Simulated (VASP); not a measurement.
# ScAl3N4 (P4/mmm) in VASP: notebook

ScAl3N4 is run at these levels: PBE; tasks: single point.

Everything below comes from runs of VASP 6.6.1. Logs are shortened: lines on timing, memory, paths and dates and some standing lists are left out, and cuts for length are marked.

## Step 1: The cell of the first run

The structure is tetragonal, space group P4/mmm (No. 123). Conventional cell: a = 2.657 Å, b = 2.657 Å, c = 10.609 Å, α = 90.00°, β = 90.00°, γ = 90.00°. Sc (site symmetry 4/mmm) has 8 N at 2.36 Å and 4 Sc at 2.66 Å and 2 Al at 2.67 Å within 3.1 Å. Within 3.0 Å of Al (site symmetry 4mm) lie 8 N at 2.25 to 2.31 Å and 5 Al at 2.63 to 2.66 Å and 1 Sc at 2.67 Å. Al (site symmetry 4/mmm) has 8 N at 2.28 Å and 6 Al at 2.63 to 2.66 Å within 3.0 Å. N (site symmetry 4mm) has 4 Al at 2.25 Å and 4 Sc at 2.36 Å and 6 N at 2.57 to 2.87 Å within 3.0 Å. N (site symmetry 4mm) has 8 Al at 2.28 to 2.31 Å and 6 N at 2.57 to 2.66 Å within 3.0 Å.

The cell was built from a structure type or drawn by symmetry, and may not be a known phase.

## Step 2: Single point, PBE

INCAR

```
SYSTEM = ScAl3N4
PREC = Accurate ; ENCUT = 600
EDIFF = 1E-6 ; ISMEAR = 0
SIGMA = 0.15 ; LREAL = .FALSE.
LASPH = .TRUE. ; NELM = 120
ALGO = Normal ; ISIF = 2
LWAVE = .FALSE. ; LCHARG = .TRUE.
GGA = PE ; LELF = .TRUE.
LVHAR = .TRUE. ; NBANDS = 30
GGA_COMPAT = .FALSE.
```

KPOINTS

```
regular mesh
0
G
  4 4 1
  0 0 0
```

POSCAR

```
ScAl3N4
1.0
    2.6573307306      0.0000000000      0.0000000000
    0.0000000000      2.6573307306      0.0000000000
    0.0000000000      0.0000000000     10.6094340672
Sc Al N
1 3 4
Direct
    0.5000000000      0.5000000000      0.0000000000
    0.5000000000      0.5000000000      0.2518196727
    0.5000000000      0.5000000000      0.5000000000
    0.5000000000      0.5000000000      0.7481803273
    0.0000000000      0.0000000000      0.8646627821
    0.0000000000      0.0000000000      0.1353372179
    0.0000000000      0.0000000000      0.3778953239
    0.0000000000      0.0000000000      0.6221046761
```

Potentials or basis: VASP PAW PBE potentials, release 64 (Sc_sv, Al, N).

On the command line:

```bash
> cat potpaw_PBE.64/Sc_sv/POTCAR potpaw_PBE.64/Al/POTCAR potpaw_PBE.64/N/POTCAR > POTCAR
> mpirun -np 1 vasp_std > vasp.out
```

OUTCAR:

```text
SYSTEM = ScAl3N4
   PREC = Accurate
   ENCUT = 600
   EDIFF = 1E-6
   ISMEAR = 0
   LREAL = .FALSE.
   LASPH = .TRUE.
   NELM = 120
   ISIF = 2
   GGA = PE

 ion  position               nearest neighbor table
   1  0.500  0.500  0.000-   5 2.36   6 2.36   5 2.36   6 2.36   5 2.36   6 2.36   5 2.36   6 2.36
                             2 2.67   4 2.67
   2  0.500  0.500  0.252-   6 2.25   6 2.25   6 2.25   6 2.25   7 2.31   7 2.31   7 2.31   7 2.31
                             3 2.63   1 2.67
   3  0.500  0.500  0.500-   7 2.28   8 2.28   7 2.28   8 2.28   7 2.28   8 2.28   7 2.28   8 2.28
                             2 2.63   4 2.63
   4  0.500  0.500  0.748-   5 2.25   5 2.25   5 2.25   5 2.25   8 2.31   8 2.31   8 2.31   8 2.31
                             3 2.63   1 2.67
   5  0.000  0.000  0.865-   4 2.25   4 2.25   4 2.25   4 2.25   1 2.36   1 2.36   1 2.36   1 2.36

   6  0.000  0.000  0.135-   2 2.25   2 2.25   2 2.25   2 2.25   1 2.36   1 2.36   1 2.36   1 2.36

   7  0.000  0.000  0.378-   3 2.28   3 2.28   3 2.28   3 2.28   2 2.31   2 2.31   2 2.31   2 2.31

   8  0.000  0.000  0.622-   3 2.28   3 2.28   3 2.28   3 2.28   4 2.31   4 2.31   4 2.31   4 2.31

  LATTYP: Found a simple tetragonal cell.
 ALAT       =     2.6573307306
 C/A-ratio  =     3.9925154762

  Lattice vectors:

 A1 = (   2.6573307306,   0.0000000000,   0.0000000000)
 A2 = (   0.0000000000,   2.6573307306,   0.0000000000)
 A3 = (   0.0000000000,   0.0000000000,  10.6094340672)

Analysis of symmetry for initial positions (statically):
=====================================================================
 Subroutine PRICEL returns:
 Original cell was already a primitive cell.

 Routine SETGRP: Setting up the symmetry group for a
 simple tetragonal supercell.

 Subroutine GETGRP returns: Found 16 space group operations
 (whereof 16 operations were pure point group operations)
 out of a pool of 16 trial point group operations.

The static configuration has the point symmetry D_4h.

Analysis of symmetry for dynamics (positions and initial velocities):
=====================================================================
 Subroutine PRICEL returns:
 Original cell was already a primitive cell.

 Routine SETGRP: Setting up the symmetry group for a
 simple tetragonal supercell.

 Subroutine GETGRP returns: Found 16 space group operations
 (whereof 16 operations were pure point group operations)
 out of a pool of 16 trial point group operations.

The dynamic configuration has the point symmetry D_4h.

 Subroutine INISYM returns: Found 16 space group operations
 (whereof 16 operations are pure point group operations),
 and found     1 'primitive' translations

----------------------------------------------------------------------------------------

                                     Primitive cell

  volume of cell :      74.9175

  direct lattice vectors                    reciprocal lattice vectors
     2.657330731  0.000000000  0.000000000     0.376317478  0.000000000  0.000000000
     0.000000000  2.657330731  0.000000000     0.000000000  0.376317478  0.000000000
     0.000000000  0.000000000 10.609434067     0.000000000  0.000000000  0.094255734

  length of vectors
     2.657330731  2.657330731 10.609434067     0.376317478  0.376317478  0.094255734

  position of ions in fractional coordinates (direct lattice)
     0.500000000  0.500000000  0.000000000
     0.500000000  0.500000000  0.251819673
     0.500000000  0.500000000  0.500000000
     0.500000000  0.500000000  0.748180327
     0.000000000  0.000000000  0.864662782
     0.000000000  0.000000000  0.135337218
     0.000000000  0.000000000  0.377895324
     0.000000000  0.000000000  0.622104676

  ion indices of the primitive-cell ions
   primitive index   ion index
                 1           1
                 2           2
                 3           3
                 4           4
                 5           5
                 6           6
                 7           7
                 8           8

----------------------------------------------------------------------------------------

 KPOINTS: regular mesh

Automatic generation of k-mesh.
 Grid dimensions read from file:
 generate k-points for:    4    4    1

 Generating k-lattice:

  Cartesian coordinates                     Fractional coordinates (reciprocal lattice)
     0.094079370  0.000000000  0.000000000     0.250000000  0.000000000  0.000000000
     0.000000000  0.094079370  0.000000000     0.000000000  0.250000000  0.000000000
     0.000000000  0.000000000  0.094255734     0.000000000  0.000000000  1.000000000

  Length of vectors
     0.094079370  0.094079370  0.094255734

  Shift w.r.t. Gamma in fractional coordinates (k-lattice)
     0.000000000  0.000000000  0.000000000

 Subroutine IBZKPT returns following result:
 ===========================================

 Found      6 irreducible k-points:

 Following reciprocal coordinates:
            Coordinates               Weight
  0.000000  0.000000  0.000000      1.000000
  0.250000  0.000000  0.000000      4.000000
  0.500000  0.000000  0.000000      2.000000
  0.250000  0.250000  0.000000      4.000000
  0.500000  0.250000  0.000000      4.000000
  0.500000  0.500000  0.000000      1.000000
   k-points           NKPTS =      6   k-points in BZ     NKDIM =      6   number of bands    NBANDS=     30
   number of dos      NEDOS =    301   number of ions     NIONS =      8
   total plane-waves  NPLWV =  51840
   dimension x,y,z NGX =    24 NGY =   24 NGZ =   90
   dimension x,y,z NGXF=    48 NGYF=   48 NGZF=  180
   ions per type =               1   3   4
   NGX,Y,Z   is equivalent  to a cutoff of  15.01, 15.01, 14.10 a.u.
   NGXF,Y,Z  is equivalent  to a cutoff of  30.03, 30.03, 28.21 a.u.
 SYSTEM =  ScAl3N4
   PREC   = accura    normal or accurate (medium, high low for compatibility)
   ISTART =      0    job   : 0-new  1-cont  2-samecut
   ICHARG =      2    charge: 1-file 2-atom 10-const
   ISPIN  =      1    spin polarized calculation?
   LNONCOLLINEAR =      F non collinear calculations
   LSORBIT =      F    spin-orbit coupling
   LASPH  =      T    aspherical Exc in radial PAW
   ENCUT  =  600.0 eV  44.10 Ry    6.64 a.u.   5.31  5.31 21.19*2*pi/ulx,y,z
   NELM   =    120;   NELMIN=  2; NELMDL= -5     # of ELM steps
   EDIFF  = 0.1E-05   stopping-criterion for ELM
   LREAL  =      F    real-space projection
   EDIFFG = 0.1E-04   stopping-criterion for IOM
   NSW    =      0    number of steps for IOM
   IBRION =     -1    ionic relax: 0-MD 1-quasi-New 2-CG
   NFREE  =      0    steps in history (QN), initial steepest desc. (CG)
   ISIF   =      2    stress and relaxation
   ISYM   =      2    0-nonsym 1-usesym 2-fastsym
   POTIM  = 0.5000    time-step for ionic-motion
   TEBEG  =    0.0;   TEEND  =   0.0 temperature during run
   PSTRESS=    0.0 pullay stress
   NELECT =      40.0000    total number of electrons
   NUPDOWN=      -1.0000    fix difference up-down
   EMIN   =  10.00;   EMAX   =-10.00  energy-range for DOS
   EFERMI =   0.00;   METHOD = LEGACY
   ISMEAR =     0;   SIGMA  =   0.15  broadening in eV -4-tet -1-fermi 0-gaus
   EFERMI_NEDOS =   21; number of points for ismear=-14 and -15
   IALGO  =     38    algorithm
   IMIX   =      4    mixing-type and parameters
     AMIX     =   0.40;   BMIX     =  1.00
     AMIX_MAG =   1.60;   BMIX_MAG =  1.00
  volume/ion in A,a.u.               =       9.36        63.20
  Fermi-wavevector in a.u.,A,eV,Ry     =   1.328109  2.509762 23.998952  1.763873
  Thomas-Fermi vector in A             =   2.457371
   LORBIT       =      0    0 simple, 1 ext, 2 COOP (PROOUT), +10 PAW based schemes
   GGA     = PE    functional components
   LHFCALC =     F    Hartree Fock is set to
   AEXX    =    0.0000 exact exchange contribution
   IVDW    =     0    specifies the selected vdW correction
   LEPSILON=     F    determine dielectric tensor
   LRPA    =     F    only Hartree local field effects (RPA)
 non-spin polarized calculation
 Gauss-broadening in eV      SIGMA  =   0.15
  energy-cutoff  :      600.00
  volume of cell :       74.92
 maximum number of plane-waves:      2523
 NGX is ok and might be reduce to    24
   NGX = 11   NGY = 11   NGZ = 43

 number of electron      39.9999996 magnetization

 Free energy of the ion-electron system (eV)
  ---------------------------------------------------
  ext. energy  EPLUGINS =         0.00000000
  ---------------------------------------------------
  free energy    TOTEN  =       -50.36344074 eV

  energy without entropy =      -50.31280155  energy(sigma->0) =      -50.33812115

 E-fermi :   9.6275     XC(G=0): -12.1579

 val. band max:        9.6239304471   @ k =   0.5000   0.5000   0.0000
 cond. band min:       9.7653582800   @ k =   0.2500   0.0000   0.0000
 fundamental gap:      0.1414278329
 Fermi energy:         9.6274754158

 k-point     1 :       0.0000    0.0000    0.0000
  band No.  band energies     occupation
      1     -39.7823      2.00000
      2     -18.6259      2.00000
      3     -17.7449      2.00000
      4     -17.7449      2.00000
      5      -7.9654      2.00000
      6      -6.9893      2.00000
[... 22 lines left out ...]
     29      15.2851      0.00000
     30      16.2849      0.00000

 k-point     2 :       0.2500    0.0000    0.0000
  band No.  band energies     occupation
      1     -39.6781      2.00000
      2     -18.4946      2.00000
      3     -18.4619      2.00000
      4     -17.6800      2.00000
      5      -7.0255      2.00000
      6      -6.1895      2.00000
[... 22 lines left out ...]
     29      16.0044      0.00000
     30      16.3607      0.00000

 k-point     3 :       0.5000    0.0000    0.0000
  band No.  band energies     occupation
      1     -39.5713      2.00000
      2     -19.1193      2.00000
      3     -18.3592      2.00000
      4     -17.6140      2.00000
      5      -5.5418      2.00000
      6      -5.0637      2.00000
[... 22 lines left out ...]
     29      16.1464      0.00000
     30      17.1593      0.00000

 k-point     4 :       0.2500    0.2500    0.0000
  band No.  band energies     occupation
      1     -39.5775      2.00000
      2     -18.3992      2.00000
      3     -18.3814      2.00000
      4     -18.3093      2.00000
      5      -6.1520      2.00000
      6      -5.4141      2.00000
[... 22 lines left out ...]
     29      14.7431      0.00000
     30      16.2924      0.00000

 k-point     5 :       0.5000    0.2500    0.0000
  band No.  band energies     occupation
      1     -39.4746      2.00000
      2     -18.9786      2.00000
      3     -18.2654      2.00000
      4     -18.2443      2.00000
      5      -4.8250      2.00000
      6      -4.3070      2.00000
[... 22 lines left out ...]
     29      15.0581      0.00000
     30      15.5685      0.00000

 k-point     6 :       0.5000    0.5000    0.0000
  band No.  band energies     occupation
      1     -39.3757      2.00000
      2     -18.8330      2.00000
      3     -18.8330      2.00000
      4     -18.1694      2.00000
      5      -3.8817      2.00000
      6      -3.2098      2.00000
[... 22 lines left out ...]
     29      14.2682      0.00000
     30      16.1296      0.00000

------------------------ aborting loop because EDIFF is reached ----------------------------------------

  FORCE on cell =-STRESS in cart. coord.  units (eV):
  Direction    XX          YY          ZZ          XY          YZ          ZX
  --------------------------------------------------------------------------------------
  -------------------------------------------------------------------------------------
  Total       -0.1713655     -0.1713655     -0.1202211      0.0000000      0.0000000      0.0000000
  in kB       -3.6648026     -3.6648026     -2.5710350      0.0000000      0.0000000      0.0000000
  external PRESSURE =      -3.3002134 kB  Pullay stress =       0.0000000 kB

 VOLUME and BASIS-vectors are now :
 -----------------------------------------------------------------------------
  energy-cutoff  :      600.00
  volume of cell :       74.92
      direct lattice vectors                 reciprocal lattice vectors
     2.657330731  0.000000000  0.000000000     0.376317478  0.000000000  0.000000000
     0.000000000  2.657330731  0.000000000     0.000000000  0.376317478  0.000000000
     0.000000000  0.000000000 10.609434067     0.000000000  0.000000000  0.094255734

 POSITION                                       TOTAL-FORCE (eV/Angst)
 -----------------------------------------------------------------------------------
      1.32867      1.32867      0.00000        -0.000000     -0.000000      0.000000
      1.32867      1.32867      2.67166        -0.000000      0.000000      0.065264
      1.32867      1.32867      5.30472        -0.000000     -0.000000      0.000000
      1.32867      1.32867      7.93777         0.000000     -0.000000     -0.065264
      0.00000      0.00000      9.17358        -0.000000     -0.000000     -0.121877
      0.00000      0.00000      1.43585        -0.000000     -0.000000      0.121877
      0.00000      0.00000      4.00926        -0.000000     -0.000000      0.069144
      0.00000      0.00000      6.60018        -0.000000     -0.000000     -0.069144
 -----------------------------------------------------------------------------------
    total drift:                                0.000000     -0.000000     -0.000000

  FREE ENERGIE OF THE ION-ELECTRON SYSTEM (eV)
  ---------------------------------------------------
  free  energy   TOTEN  =       -50.3634407449 eV

  energy  without entropy=      -50.3128015470  energy(sigma->0) =      -50.33812115
```

Wall time 22 s (1 thread of Intel Xeon 6975P-C (Granite Rapids), shared host); peak memory 0.22 GiB.

Results:

* Free energy: -50.3634 eV
* Pressure: -0.3 GPa
* Largest force: 0.122 eV/Å
* Band gap on the k mesh: zero (bands 20 and 21 overlap by 0.48 eV)

Forces on the atoms (eV/Å):
```
Sc   0.000  0.000  0.000
Al   0.000  0.000  0.065
Al   0.000  0.000  0.000
Al   0.000  0.000 -0.065
N    0.000  0.000 -0.122
N    0.000  0.000  0.122
N    0.000  0.000  0.069
N    0.000  0.000 -0.069
```

Stress tensor (GPa, compression positive):
```
-0.37  0.00  0.00
 0.00 -0.37  0.00
 0.00  0.00 -0.26
```

Caveat: the k points lie up to 0.59 Å⁻¹ apart.

## Step 3: Single point, PBE

This run uses another cell than the first one, of 10.35 Å³/atom.

INCAR

```
  PREC = Accurate
  ENCUT = 600
  EDIFF = 1E-6
  ISMEAR = 0
  SIGMA = 0.15
  LREAL = F
  LASPH = T
  NELM = 120
  ALGO = Normal
  ISIF = 2
  LWAVE = F
  LCHARG = F
  GGA = PE
  NBANDS = 30
  GGA_COMPAT = F
```

KPOINTS

```
Automatic mesh
0
Gamma
  3 3 2
```

POSCAR

```
ScAl3N4
1.0
    3.7493119385      0.0000000000      0.0000000000
    0.0000000000      3.7493119385      0.0000000000
    0.0000000000      0.0000000000      5.8903594917
Sc Al N
1 3 4
Direct
    0.0000000000      0.0000000000      0.5000000000
    0.0000000000      0.0000000000      0.0000000000
    0.5000000000      0.5000000000      0.7547082635
    0.5000000000      0.5000000000      0.2452917365
    0.0000000000      0.5000000000      0.7645975519
    0.5000000000      0.0000000000      0.7645975519
    0.0000000000      0.5000000000      0.2354024481
    0.5000000000      0.0000000000      0.2354024481
```

Potentials or basis: VASP PAW PBE potentials, release 64 (Sc_sv, Al, N).

On the command line:

```bash
> cat potpaw_PBE.64/Sc_sv/POTCAR potpaw_PBE.64/Al/POTCAR potpaw_PBE.64/N/POTCAR > POTCAR
> mpirun -np 1 vasp_std > vasp.out
```

It took 13 s on 1 thread of Intel Xeon 6975P-C (Granite Rapids), shared host; peak memory 0.19 GiB.

The run converged. Its results:

```yaml
Free_energy: -55.2979 eV
Pressure: 0.0 GPa
Largest_force: 0.031 eV/Å
Band_gap_on_the_k_mesh: 0.19 eV (least direct gap 0.54 eV)
```

Forces in eV/Å, atoms in the order of the input:
```
Sc   0.000  0.000  0.000
Al   0.000  0.000  0.000
Al   0.000  0.000  0.003
Al   0.000  0.000 -0.003
N    0.000  0.000  0.031
N    0.000  0.000  0.031
N    0.000  0.000 -0.031
N    0.000  0.000 -0.031
```

Stress tensor (GPa, compression positive):
```
-0.10  0.00  0.00
 0.00 -0.10  0.00
 0.00  0.00  0.14
```

Levels at points of the mesh, in eV from the valence-band top:
```tsv
k point	band 18	band 19	band 20	band 21	band 22	band 23
(0.00, 0.00, 0.00)	-0.77	-0.77	-0.67	0.43	1.51	2.35
(0.00, 0.00, 0.50)	-1.07	-0.37	-0.37	1.40	1.54	2.37
```

Caveat: the k points lie up to 0.56 Å⁻¹ apart; an odd mesh through Γ misses points on the zone boundary, where band edges can lie.
